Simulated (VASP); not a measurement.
# Ir (Fm-3m) in VASP: single point with PBEsol

Aim: the single point of Ir with PBEsol.

Everything below comes from runs of VASP 6.6.1. Logs are shortened: lines on timing, memory, paths and dates and some standing lists are left out, and cuts for length are marked.

### 1 The cell of the first run

It takes space group Fm-3m (No. 225, cubic). Conventional cell: a = 3.830 Å, b = 3.830 Å, c = 3.830 Å, α = 90.00°, β = 90.00°, γ = 90.00°. Ir (site symmetry m-3m) has 12 Ir at 2.71 Å within 3.6 Å.

### 2 Single point, PBEsol

The input, POSCAR:

```
Ir
1.0
    0.0000000000      1.9150044939      1.9150044939
    1.9150044939      0.0000000000      1.9150044939
    1.9150044939      1.9150044939      0.0000000000
Ir
1
Direct
    0.0000000000      0.0000000000      0.0000000000
```

The input, INCAR.step1:

```
ALGO     = Normal         # electronic algorithm
EDIFF    = 1E-6           # SCF threshold, eV
ENCUT    = 400            # plane-wave cutoff, eV
GGA      = PS             # functional
GGA_COMPAT= False        
ISIF     = 2              # what is computed and relaxed
ISMEAR   = 0              # smearing method
LASPH    = True           # aspherical terms in the spheres
LCHARG   = True           # write CHGCAR
LMAXMIX  = 4              # l up to which the mixer works
LORBIT   = 11             # projections on sites
LREAL    = False          # projectors in reciprocal space
LWAVE    = False          # write WAVECAR
NBANDS   = 10             # bands
NEDOS    = 2001           # points of the DOS
NELM     = 120            # most SCF steps
PREC     = Accurate       # precision mode
SIGMA    = 0.05           # smearing width, eV
```

The input, KPOINTS.step1:

```
k-points
0
Gamma
  18 18 18
```

The input, INCAR.step2:

```
ALGO     = Normal         # electronic algorithm
EDIFF    = 1E-6           # SCF threshold, eV
ENCUT    = 400            # plane-wave cutoff, eV
GGA      = PS             # functional
GGA_COMPAT= False        
ICHARG   = 11             # starting density
ISIF     = 2              # what is computed and relaxed
ISMEAR   = -5             # smearing method
LASPH    = True           # aspherical terms in the spheres
LCHARG   = False          # write CHGCAR
LMAXMIX  = 4              # l up to which the mixer works
LORBIT   = 11             # projections on sites
LREAL    = False          # projectors in reciprocal space
LWAVE    = False          # write WAVECAR
NBANDS   = 10             # bands
NEDOS    = 1001           # points of the DOS
NELM     = 120            # most SCF steps
PREC     = Accurate       # precision mode
SIGMA    = 0.05           # smearing width, eV
```

The input, KPOINTS.step2:

```
k-points
0
Gamma
  27 27 27
```

Potentials or basis: VASP PAW PBE potentials, release 64 (Ir).

Launch:

```
> cat potpaw_PBE.64/Ir/POTCAR > POTCAR
> cp INCAR.step1 INCAR
> cp KPOINTS.step1 KPOINTS
> mpirun -np 1 vasp_std > vasp.out
> cp INCAR.step2 INCAR
> cp KPOINTS.step2 KPOINTS
> mpirun -np 1 vasp_std > vasp.out
```

OUTCAR:

```text
EDIFF = 1E-6
   ENCUT = 400
   GGA = PS
   ICHARG = 11
   ISIF = 2
   ISMEAR = -5
   LASPH = True
   LORBIT = 11
   LREAL = False
   NELM = 120
   PREC = Accurate

 ion  position               nearest neighbor table
   1  0.000  0.000  0.000-

  LATTYP: Found a face centered cubic cell.
 ALAT       =     3.8300089878

  Lattice vectors:

 A1 = (   0.0000000000,   1.9150044939,   1.9150044939)
 A2 = (   1.9150044939,   0.0000000000,   1.9150044939)
 A3 = (   1.9150044939,   1.9150044939,   0.0000000000)

Analysis of symmetry for initial positions (statically):
=====================================================================
 Subroutine PRICEL returns:
 Original cell was already a primitive cell.

 Routine SETGRP: Setting up the symmetry group for a
 face centered cubic supercell.

 Subroutine GETGRP returns: Found 48 space group operations
 (whereof 48 operations were pure point group operations)
 out of a pool of 48 trial point group operations.

The static configuration has the point symmetry O_h .

Analysis of symmetry for dynamics (positions and initial velocities):
=====================================================================
 Subroutine PRICEL returns:
 Original cell was already a primitive cell.

 Routine SETGRP: Setting up the symmetry group for a
 face centered cubic supercell.

 Subroutine GETGRP returns: Found 48 space group operations
 (whereof 48 operations were pure point group operations)
 out of a pool of 48 trial point group operations.

The dynamic configuration has the point symmetry O_h .

 Subroutine INISYM returns: Found 48 space group operations
 (whereof 48 operations are pure point group operations),
 and found     1 'primitive' translations

----------------------------------------------------------------------------------------

                                     Primitive cell

  volume of cell :      14.0456

  direct lattice vectors                    reciprocal lattice vectors
     0.000000000  1.915004494  1.915004494    -0.261095993  0.261095993  0.261095993
     1.915004494  0.000000000  1.915004494     0.261095993 -0.261095993  0.261095993
     1.915004494  1.915004494  0.000000000     0.261095993  0.261095993 -0.261095993

  length of vectors
     2.708225327  2.708225327  2.708225327     0.452231526  0.452231526  0.452231526

  position of ions in fractional coordinates (direct lattice)
     0.000000000  0.000000000  0.000000000

  ion indices of the primitive-cell ions
   primitive index   ion index
                 1           1

----------------------------------------------------------------------------------------

 KPOINTS: k-points

Automatic generation of k-mesh.
 Grid dimensions read from file:
 generate k-points for:   27   27   27

 Generating k-lattice:

  Cartesian coordinates                     Fractional coordinates (reciprocal lattice)
    -0.009670222  0.009670222  0.009670222     0.037037037  0.000000000  0.000000000
     0.009670222 -0.009670222  0.009670222     0.000000000  0.037037037  0.000000000
     0.009670222  0.009670222 -0.009670222     0.000000000  0.000000000  0.037037037

  Length of vectors
     0.016749316  0.016749316  0.016749316

  Shift w.r.t. Gamma in fractional coordinates (k-lattice)
     0.000000000  0.000000000  0.000000000

 TETIRR: Found   2653 inequivalent tetrahedra from   118098

 Subroutine IBZKPT returns following result:
 ===========================================

 Found    560 irreducible k-points:

 Following reciprocal coordinates:
            Coordinates               Weight
  0.000000  0.000000  0.000000      1.000000
  0.037037  0.000000  0.000000      8.000000
  0.074074  0.000000  0.000000      8.000000
  0.111111  0.000000  0.000000      8.000000
  0.148148  0.000000  0.000000      8.000000
  0.185185  0.000000  0.000000      8.000000
[... 16 lines left out ...]
  0.333333  0.037037  0.000000     24.000000
  0.370370  0.037037  0.000000     24.000000
 [... further k-points ...]
   k-points           NKPTS =    560   k-points in BZ     NKDIM =    560   number of bands    NBANDS=     10
   number of dos      NEDOS =   1001   number of ions     NIONS =      1
   total plane-waves  NPLWV =   5832
   dimension x,y,z NGX =    18 NGY =   18 NGZ =   18
   dimension x,y,z NGXF=    36 NGYF=   36 NGZF=   36
   ions per type =               1
   NGX,Y,Z   is equivalent  to a cutoff of  11.05, 11.05, 11.05 a.u.
   NGXF,Y,Z  is equivalent  to a cutoff of  22.10, 22.10, 22.10 a.u.
 SYSTEM =  unknown system
   PREC   = accura    normal or accurate (medium, high low for compatibility)
   ISTART =      0    job   : 0-new  1-cont  2-samecut
   ICHARG =     11    charge: 1-file 2-atom 10-const
   ISPIN  =      1    spin polarized calculation?
   LNONCOLLINEAR =      F non collinear calculations
   LSORBIT =      F    spin-orbit coupling
   LASPH  =      T    aspherical Exc in radial PAW
   ENCUT  =  400.0 eV  29.40 Ry    5.42 a.u.   4.42  4.42  4.42*2*pi/ulx,y,z
   NELM   =    120;   NELMIN=  2; NELMDL=  0     # of ELM steps
   EDIFF  = 0.1E-05   stopping-criterion for ELM
   LREAL  =      F    real-space projection
   EDIFFG = 0.1E-04   stopping-criterion for IOM
   NSW    =      0    number of steps for IOM
   IBRION =     -1    ionic relax: 0-MD 1-quasi-New 2-CG
   NFREE  =      0    steps in history (QN), initial steepest desc. (CG)
   ISIF   =      2    stress and relaxation
   ISYM   =      2    0-nonsym 1-usesym 2-fastsym
   POTIM  = 0.5000    time-step for ionic-motion
   TEBEG  =    0.0;   TEEND  =   0.0 temperature during run
   PSTRESS=    0.0 pullay stress
   NELECT =       9.0000    total number of electrons
   NUPDOWN=      -1.0000    fix difference up-down
   EMIN   =  10.00;   EMAX   =-10.00  energy-range for DOS
   EFERMI =   0.00;   METHOD = LEGACY
   ISMEAR =    -5;   SIGMA  =   0.05  broadening in eV -4-tet -1-fermi 0-gaus
   EFERMI_NEDOS =   21; number of points for ismear=-14 and -15
   IALGO  =     38    algorithm
   IMIX   =      4    mixing-type and parameters
     AMIX     =   0.40;   BMIX     =  1.00
     AMIX_MAG =   1.60;   BMIX_MAG =  1.00
  volume/ion in A,a.u.               =      14.05        94.78
  Fermi-wavevector in a.u.,A,eV,Ry     =   1.411375  2.667113 27.102540  1.991980
  Thomas-Fermi vector in A             =   2.533233
   LORBIT       =     11    0 simple, 1 ext, 2 COOP (PROOUT), +10 PAW based schemes
   GGA     = PS    functional components
   LHFCALC =     F    Hartree Fock is set to
   AEXX    =    0.0000 exact exchange contribution
   IVDW    =     0    specifies the selected vdW correction
   LEPSILON=     F    determine dielectric tensor
   LRPA    =     F    only Hartree local field effects (RPA)
 non-spin polarized calculation
 Fermi weights with tetrahedron method with Bloechl corrections
  energy-cutoff  :      400.00
  volume of cell :       14.05
 maximum number of plane-waves:       269
 NGX is ok and might be reduce to    18

 number of electron       8.9999999 magnetization

 Free energy of the ion-electron system (eV)
  ---------------------------------------------------
  ext. energy  EPLUGINS =         0.00000000
  ---------------------------------------------------
  free energy    TOTEN  =        -9.81931152 eV

  energy without entropy =       -9.81931152  energy(sigma->0) =       -9.81931152

 E-fermi :  10.3613     XC(G=0): -14.1442

 val. band max:       10.3592226402   @ k =   0.3704   0.1111   0.0000
 cond. band min:      10.3343975487   @ k =   0.4815   0.3333   0.1111
 fundamental gap:     -0.0248250915
 Fermi energy:        10.3612993276

 k-point     1 :       0.0000    0.0000    0.0000
  band No.  band energies     occupation
      1      -0.8968      2.00000
      2       6.4255      2.00000
      3       6.4255      2.00000
      4       6.4255      2.00000
      5       9.1730      2.00000
      6       9.1730      2.00000
      7      24.6755      0.00000
      8      30.2930      0.00000
      9      30.2930      0.00000
     10      30.2930      0.00000

 k-point     2 :       0.0370    0.0000    0.0000
  band No.  band energies     occupation
      1      -0.8349      2.00000
      2       6.3914      2.00000
      3       6.4530      2.00000
      4       6.4530      2.00000
      5       9.1545      2.00000
      6       9.1545      2.00000
      7      24.7842      0.00000
      8      29.9269      0.00000
      9      30.3954      0.00000
     10      30.3954      0.00000

 k-point     3 :       0.0741    0.0000    0.0000
  band No.  band energies     occupation
      1      -0.6517      2.00000
      2       6.2955      2.00000
      3       6.5312      2.00000
      4       6.5312      2.00000
      5       9.1055      2.00000
      6       9.1055      2.00000
      7      25.0989      0.00000
      8      29.0817      0.00000
      9      30.6982      0.00000
     10      30.6982      0.00000

 k-point     4 :       0.1111    0.0000    0.0000
  band No.  band energies     occupation
      1      -0.3561      2.00000
      2       6.1569      2.00000
      3       6.6460      2.00000
      4       6.6460      2.00000
      5       9.0454      2.00000
      6       9.0454      2.00000
      7      25.5818      0.00000
      8      28.0743      0.00000
      9      31.1890      0.00000
     10      31.1890      0.00000
[... 222 lines left out ...]
 k-point    22 :       0.2963    0.0370    0.0000
  band No.  band energies     occupation
      1       1.7397      2.00000
      2       6.0448      2.00000
      3       6.7783      2.00000
      4       6.8593      2.00000
      5       9.4506      2.00000
      6       9.8972      2.00002
      7      23.2340      0.00000
      8      26.8638      0.00000
      9      33.2110      0.00000
     10      34.1385      0.00000

 k-point    23 :       0.3333    0.0370    0.0000
  band No.  band energies     occupation
      1       2.0068      2.00000
      2       6.4880      2.00000
      3       6.6536      2.00000
      4       6.7521      2.00000
      5       9.8717      2.00000
      6      10.2568      1.37990
      7      22.0937      0.00000
      8      26.1895      0.00000
      9      32.5467      0.00000
     10      33.6354      0.00000

 k-point    24 :       0.3704    0.0370    0.0000
  band No.  band energies     occupation
      1       2.1474      2.00000
      2       6.5184      2.00000
      3       6.6354      2.00000
      4       7.1360      2.00000
      5      10.3255      1.37438
      6      10.6189     -0.02938
      7      20.8869      0.00000
      8      25.5099      0.00000
      9      31.6938      0.00000
     10      32.6075      0.00000

 [... further k-points ...]
[... 5 lines left out ...]
  --------------------------------------------------------------------------------------
  -------------------------------------------------------------------------------------
  Total        0.0763181      0.0763181      0.0763181      0.0000000      0.0000000      0.0000000
  in kB        8.7055955      8.7055955      8.7055955      0.0000000      0.0000000      0.0000000
  external PRESSURE =       8.7055955 kB  Pullay stress =       0.0000000 kB

 VOLUME and BASIS-vectors are now :
 -----------------------------------------------------------------------------
  energy-cutoff  :      400.00
  volume of cell :       14.05
      direct lattice vectors                 reciprocal lattice vectors
     0.000000000  1.915004494  1.915004494    -0.261095993  0.261095993  0.261095993
     1.915004494  0.000000000  1.915004494     0.261095993 -0.261095993  0.261095993
     1.915004494  1.915004494  0.000000000     0.261095993  0.261095993 -0.261095993

 POSITION                                       TOTAL-FORCE (eV/Angst)
 -----------------------------------------------------------------------------------
      0.00000      0.00000      0.00000         0.000000      0.000000      0.000000
 -----------------------------------------------------------------------------------
    total drift:                               -0.000000      0.000000     -0.000000

  FREE ENERGIE OF THE ION-ELECTRON SYSTEM (eV)
  ---------------------------------------------------
  free  energy   TOTEN  =        -9.8193115214 eV

  energy  without entropy=       -9.8193115214  energy(sigma->0) =       -9.81931152

 total charge

# of ion       s       p       d       tot
------------------------------------------
    1        0.676   0.752   6.981   8.408
```

Run time: 78 s. Hardware: 1 thread of Intel Xeon (Emerald Rapids), shared host; peak memory 0.17 GiB.

What came out:

```yaml
Valence_electrons_inside_the_program's_atomic_spheres: Ir 8.41
```

Levels at points of the mesh, in eV from the Fermi level:
```
           k point  band 1  band 2  band 3  band 4  band 5  band 6  band 7  band 8  band 9
(0.00, 0.00, 0.00)  -11.26   -3.94   -3.94   -3.94   -1.19   -1.19   14.31   19.93   19.93
```

Caveat: the PAW data sets were made with another functional, which shifts forces and pressure a little; spin-orbit coupling is left out, which moves the levels of the heavy elements.
